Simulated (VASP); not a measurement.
# BN (P6_3/mmc) in VASP: notebook, part 2 of 2

VASP 6.6.1. The steps go on from the part before.

## 4. Single point, r2SCAN

POSCAR reads:

```
BN
1.0
    2.5008381421      0.0000000000      0.0000000000
   -1.2504190710      2.1657893618      0.0000000000
    0.0000000000      0.0000000000      6.8931351828
B N
2 2
Direct
    0.3333333333      0.6666666667      0.2500000000
    0.6666666667      0.3333333333      0.7500000000
    0.6666666667      0.3333333333      0.2500000000
    0.3333333333      0.6666666667      0.7500000000
```

INCAR.step1 reads:

```
SYSTEM = BN
  PREC = Accurate
  ENCUT = 660
  ISMEAR = 0
  SIGMA = 0.01
  LREAL = .FALSE.
  LASPH = .TRUE.
  NELM = 120
  NBANDS = 16
  GGA = PE
  ALGO = Normal
  EDIFF = 1E-5
  LWAVE = .TRUE.
  LCHARG = .FALSE.
  GGA_COMPAT = .FALSE.
```

INCAR.step2 reads:

```
SYSTEM = BN
  PREC = Accurate
  ENCUT = 660
  EDIFF = 1E-6
  ISMEAR = 0
  SIGMA = 0.01
  LREAL = .FALSE.
  LASPH = .TRUE.
  NELM = 120
  ALGO = Normal
  ISIF = 2
  LWAVE = .FALSE.
  LCHARG = .FALSE.
  METAGGA = R2SCAN
  LMIXTAU = .TRUE.
  NBANDS = 16
  ISTART = 1
  GGA_COMPAT = .FALSE.
```

KPOINTS reads:

```
Automatic mesh
0
G
  9 9 4
  0 0 0
```

Potentials or basis: VASP PAW PBE potentials, release 64 (B, N).

Started as:

```console
$ cat potpaw_PBE.64/B/POTCAR potpaw_PBE.64/N/POTCAR > POTCAR
$ cp INCAR.step1 INCAR
$ mpirun -np 1 vasp_std > vasp.out
$ cp INCAR.step2 INCAR
$ mpirun -np 1 vasp_std > vasp.out
```

OUTCAR:

```text
SYSTEM = BN
   PREC = Accurate
   ENCUT = 660
   EDIFF = 1E-6
   ISMEAR = 0
   LREAL = .FALSE.
   LASPH = .TRUE.
   NELM = 120
   ISIF = 2
   METAGGA = R2SCAN
   ISTART = 1

 ion  position               nearest neighbor table
   1  0.333  0.667  0.250-   3 1.44   3 1.44   3 1.44
   2  0.667  0.333  0.750-   4 1.44   4 1.44   4 1.44
   3  0.667  0.333  0.250-   1 1.44   1 1.44   1 1.44
   4  0.333  0.667  0.750-   2 1.44   2 1.44   2 1.44

  LATTYP: Found a hexagonal cell.
 ALAT       =     2.5008381421
 C/A-ratio  =     2.7563299946

  Lattice vectors:

 A1 = (   2.5008381421,   0.0000000000,   0.0000000000)
 A2 = (  -1.2504190710,   2.1657893618,   0.0000000000)
 A3 = (   0.0000000000,   0.0000000000,   6.8931351828)

Analysis of symmetry for initial positions (statically):
=====================================================================
 Subroutine PRICEL returns:
 Original cell was already a primitive cell.

 Routine SETGRP: Setting up the symmetry group for a
 hexagonal supercell.

 Subroutine GETGRP returns: Found 24 space group operations
 (whereof 12 operations were pure point group operations)
 out of a pool of 24 trial point group operations.

The static configuration has the point symmetry D_3d.
 The point group associated with its full space group is D_6h.

Analysis of symmetry for dynamics (positions and initial velocities):
=====================================================================
 Subroutine PRICEL returns:
 Original cell was already a primitive cell.

 Routine SETGRP: Setting up the symmetry group for a
 hexagonal supercell.

 Subroutine GETGRP returns: Found 24 space group operations
 (whereof 12 operations were pure point group operations)
 out of a pool of 24 trial point group operations.

The dynamic configuration has the point symmetry D_3d.
 The point group associated with its full space group is D_6h.

 Subroutine INISYM returns: Found 24 space group operations
 (whereof 12 operations are pure point group operations),
 and found     1 'primitive' translations

----------------------------------------------------------------------------------------

                                     Primitive cell

  volume of cell :      37.3352

  direct lattice vectors                    reciprocal lattice vectors
     2.500838142  0.000000000  0.000000000     0.399865942  0.230862709  0.000000000
    -1.250419071  2.165789362  0.000000000     0.000000000  0.461725419  0.000000000
     0.000000000  0.000000000  6.893135183     0.000000000  0.000000000  0.145071868

  length of vectors
     2.500838142  2.500838142  6.893135183     0.461725419  0.461725419  0.145071868

  position of ions in fractional coordinates (direct lattice)
     0.333333333  0.666666667  0.250000000
     0.666666667  0.333333333  0.750000000
     0.666666667  0.333333333  0.250000000
     0.333333333  0.666666667  0.750000000

  ion indices of the primitive-cell ions
   primitive index   ion index
                 1           1
                 2           2
                 3           3
                 4           4

----------------------------------------------------------------------------------------

 KPOINTS: Automatic mesh

Automatic generation of k-mesh.
[... 24 lines left out ...]
  0.111111  0.000000  0.000000      6.000000
  0.222222  0.000000  0.000000      6.000000
  0.333333  0.000000  0.000000      6.000000
  0.444444  0.000000  0.000000      6.000000
  0.111111  0.111111  0.000000      6.000000
[... 16 lines left out ...]
  0.333333  0.222222  0.250000     24.000000
  0.333333  0.333333  0.250000      4.000000
 [... further k-points ...]
   k-points           NKPTS =     36   k-points in BZ     NKDIM =     36   number of bands    NBANDS=     16
   number of dos      NEDOS =    301   number of ions     NIONS =      4
   total plane-waves  NPLWV =  34560
   dimension x,y,z NGX =    24 NGY =   24 NGZ =   60
   dimension x,y,z NGXF=    48 NGYF=   48 NGZF=  120
   ions per type =               2   2
   NGX,Y,Z   is equivalent  to a cutoff of  15.95, 15.95, 14.47 a.u.
   NGXF,Y,Z  is equivalent  to a cutoff of  31.91, 31.91, 28.94 a.u.
 SYSTEM =  BN
   PREC   = accura    normal or accurate (medium, high low for compatibility)
   ISTART =      1    job   : 0-new  1-cont  2-samecut
   ICHARG =      0    charge: 1-file 2-atom 10-const
   ISPIN  =      1    spin polarized calculation?
   LNONCOLLINEAR =      F non collinear calculations
   LSORBIT =      F    spin-orbit coupling
   LASPH  =      T    aspherical Exc in radial PAW
   ENCUT  =  660.0 eV  48.51 Ry    6.96 a.u.   5.24  5.24 14.44*2*pi/ulx,y,z
   NELM   =    120;   NELMIN=  2; NELMDL=  0     # of ELM steps
   EDIFF  = 0.1E-05   stopping-criterion for ELM
   LREAL  =      F    real-space projection
   EDIFFG = 0.1E-04   stopping-criterion for IOM
   NSW    =      0    number of steps for IOM
   IBRION =     -1    ionic relax: 0-MD 1-quasi-New 2-CG
   NFREE  =      0    steps in history (QN), initial steepest desc. (CG)
   ISIF   =      2    stress and relaxation
   ISYM   =      2    0-nonsym 1-usesym 2-fastsym
   POTIM  = 0.5000    time-step for ionic-motion
   TEBEG  =    0.0;   TEEND  =   0.0 temperature during run
   PSTRESS=    0.0 pullay stress
   NELECT =      16.0000    total number of electrons
   NUPDOWN=      -1.0000    fix difference up-down
   EMIN   =  10.00;   EMAX   =-10.00  energy-range for DOS
   EFERMI =   0.00;   METHOD = LEGACY
   ISMEAR =     0;   SIGMA  =   0.01  broadening in eV -4-tet -1-fermi 0-gaus
   EFERMI_NEDOS =   21; number of points for ismear=-14 and -15
   IALGO  =     38    algorithm
   IMIX   =      4    mixing-type and parameters
     AMIX     =   0.40;   BMIX     =  1.00
     AMIX_MAG =   1.60;   BMIX_MAG =  1.00
  volume/ion in A,a.u.               =       9.33        62.99
  Fermi-wavevector in a.u.,A,eV,Ry     =   1.234266  2.332424 20.727273  1.523412
  Thomas-Fermi vector in A             =   2.368963
   LORBIT       =      0    0 simple, 1 ext, 2 COOP (PROOUT), +10 PAW based schemes
   METAGGA = R2SCAN    functional components
   LHFCALC =     F    Hartree Fock is set to
   AEXX    =    0.0000 exact exchange contribution
   IVDW    =     0    specifies the selected vdW correction
   LEPSILON=     F    determine dielectric tensor
   LRPA    =     F    only Hartree local field effects (RPA)
 non-spin polarized calculation
 Gauss-broadening in eV      SIGMA  =   0.01
  energy-cutoff  :      660.00
  volume of cell :       37.34
 maximum number of plane-waves:      1452
 NGX is ok and might be reduce to    24
   NGX = 11   NGY = 11   NGZ = 29

 number of electron      16.0000000 magnetization

 Free energy of the ion-electron system (eV)
  ---------------------------------------------------
  ext. energy  EPLUGINS =         0.00000000
  ---------------------------------------------------
  free energy    TOTEN  =       -38.60098716 eV

  energy without entropy =      -38.60098716  energy(sigma->0) =      -38.60098716

 E-fermi :   1.8494     XC(G=0): -10.4939

 val. band max:        1.7320333802   @ k =   0.3333   0.3333   0.5000
 cond. band min:       6.7950098594   @ k =   0.4444   0.1111   0.0000
 fundamental gap:      5.0629764792
 Fermi energy:         1.8493558274

 k-point     1 :       0.0000    0.0000    0.0000
  band No.  band energies     occupation
      1     -17.0516      2.00000
      2     -16.8349      2.00000
      3      -4.5086      2.00000
      4      -2.6874      2.00000
      5       0.3820      2.00000
      6       0.3820      2.00000
[... 433 lines left out ...]
      3      -6.4842      2.00000
      4      -6.3984      2.00000
      5      -5.7410      2.00000
      6      -5.7410      2.00000
[... 8 lines left out ...]
     15      19.3754      0.00000
     16      20.5119      0.00000

 [... further k-points ...]

------------------------ aborting loop because EDIFF is reached ----------------------------------------

  FORCE on cell =-STRESS in cart. coord.  units (eV):
  Direction    XX          YY          ZZ          XY          YZ          ZX
  --------------------------------------------------------------------------------------
  -------------------------------------------------------------------------------------
  Total        0.1698176      0.1698176     -0.0443879      0.0000000      0.0000000      0.0000000
  in kB        7.2874329      7.2874329     -1.9048321      0.0000000      0.0000000      0.0000000
  external PRESSURE =       4.2233446 kB  Pullay stress =       0.0000000 kB

 VOLUME and BASIS-vectors are now :
 -----------------------------------------------------------------------------
  energy-cutoff  :      660.00
  volume of cell :       37.34
      direct lattice vectors                 reciprocal lattice vectors
     2.500838142  0.000000000  0.000000000     0.399865942  0.230862709  0.000000000
    -1.250419071  2.165789362  0.000000000     0.000000000  0.461725419  0.000000000
     0.000000000  0.000000000  6.893135183     0.000000000  0.000000000  0.145071868

 POSITION                                       TOTAL-FORCE (eV/Angst)
 -----------------------------------------------------------------------------------
     -0.00000      1.44386      1.72328        -0.000000      0.000000      0.000000
      1.25042      0.72193      5.16985         0.000000     -0.000000      0.000000
      1.25042      0.72193      1.72328         0.000000      0.000000      0.000000
     -0.00000      1.44386      5.16985        -0.000000     -0.000000      0.000000
 -----------------------------------------------------------------------------------
    total drift:                               -0.000000      0.000000     -0.000000

  FREE ENERGIE OF THE ION-ELECTRON SYSTEM (eV)
  ---------------------------------------------------
  free  energy   TOTEN  =       -38.6009871589 eV

  energy  without entropy=      -38.6009871589  energy(sigma->0) =      -38.60098716
```

Wall time 1.7 min (1 thread of Intel Xeon (Emerald Rapids), shared host); peak memory 0.19 GiB.

What came out:

```yaml
Free_energy: -38.6010 eV
Pressure: 0.4 GPa
Band_gap_on_the_k_mesh: 5.06 eV (least direct gap 5.37 eV)
```

Stress tensor (GPa, compression positive):
```
 0.73  0.00  0.00
 0.00  0.73  0.00
 0.00  0.00 -0.19
```

Caveat: the PAW data sets were made with another functional, which shifts forces and pressure a little.

## 5. The runs side by side

```tsv
level	potentials or basis	k mesh	cutoff (eV)	gap on the mesh (eV)	pressure (GPa)
LDA	VASP PAW LDA potentials, release 64 (B, N)	9 × 9 × 4	600	4.26	-3.5
PBE	VASP PAW PBE potentials, release 64 (B, N)	12 × 12 × 4	600	4.34	3.7
r2SCAN	VASP PAW PBE potentials, release 64 (B, N)	9 × 9 × 4	660	5.06	0.4
```

Alike in all rows: task single point; no spin polarisation; cell as given; smearing gaussian 0.01 eV.

Caveats: the cell stands under tension (at least some runs); the cell stands under pressure (at least some runs); this functional lacks dispersion, which binds layers or chains, so the pressure and a relaxed spacing across them are unreliable (at least some runs); the PAW data sets were made with another functional, which shifts forces and pressure a little (at least some runs).

Total energies depend on the potentials used, so only differences within one code and one set of settings carry meaning.
